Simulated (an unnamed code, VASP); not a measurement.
## Na in VASP and in the unnamed code

INCAR

```
SYSTEM = Na
PREC = Accurate ; ENCUT = 520
EDIFF = 1E-7 ; ISMEAR = -1
SIGMA = 0.1 ; LREAL = .False.
LASPH = .True. ; NELM = 60
ALGO = Normal ; ISIF = 2
LWAVE = .False. ; LCHARG = .False.
NBANDS = 18
```

File KPOINTS:

```
regular mesh
0
Gamma
  7 7 10
  0 0 0
```

POSCAR

```
Na
1.0
    6.0394614536      0.0000000000      0.0000000000
   -3.0197307268      5.2303270440      0.0000000000
    0.0000000000      0.0000000000      3.5712302122
Na
3
Direct
    1.0000000000      1.0000000000      0.0000000000
    0.3333333333      0.6666666667      0.5000000000
    0.6666666667      0.3333333333      0.5000000000
```

Input for the unnamed code:

```yaml
crystal:
  lattice:
    - [6.0394614536, 0.0, 0.0]
    - [-3.0197307268, 5.230327044, 0.0]
    - [0.0, 0.0, 3.5712302122]
  atoms:
    - { symbol: Na, position: [1.0, 1.0, 0.0] }
    - { symbol: Na, position: [0.3333333333, 0.6666666667, 0.5] }
    - { symbol: Na, position: [0.6666666667, 0.3333333333, 0.5] }
hamiltonian:
  xc: lda
  pseudopotentials:
    kind: paw
    paw:
      Na: "pseudopotentials/Na.paw"
basis:
  ecutwfc: 420
  fft_grid_basis: typed
kpoints:
  mp_grid: { grid: [7, 7, 10], shift: [0, 0, 0] }
magnetization:
  spin_polarized: false
scf:
  occupations: { method: fermi_dirac, width: 0.1 }
  lower_state_search: "off"
output:
  stress: true
```

Alike in both runs: task single point; functional LDA; k mesh 7 × 7 × 10; occupations fermi-dirac, width 0.1 eV; no spin polarisation.

|  | VASP | unnamed code |
| --- | --- | --- |
| version | VASP 6.6.1 | unnamed code |
| potentials or method | VASP PAW LDA potentials, release 64 (Na_pv), cutoff 520 eV | plane waves (420 eV) with PAW, scalar-relativistic |
| valence electrons in the cell | 21 | 27 |

```csv
,VASP,unnamed code,unnamed code less VASP
pressure (GPa),-0.8,-0.8,+0.02
"traceless stress, the component that is largest in VASP (GPa)",0.13,0.13,-0.002
```

LDA's correlation is that of Perdew and Zunger in VASP and of Perdew and Wang (1992) in the unnamed code. VASP's potentials hold 21 valence electrons a cell and the unnamed code's 27, so a difference there can come from the potentials and not from the codes.
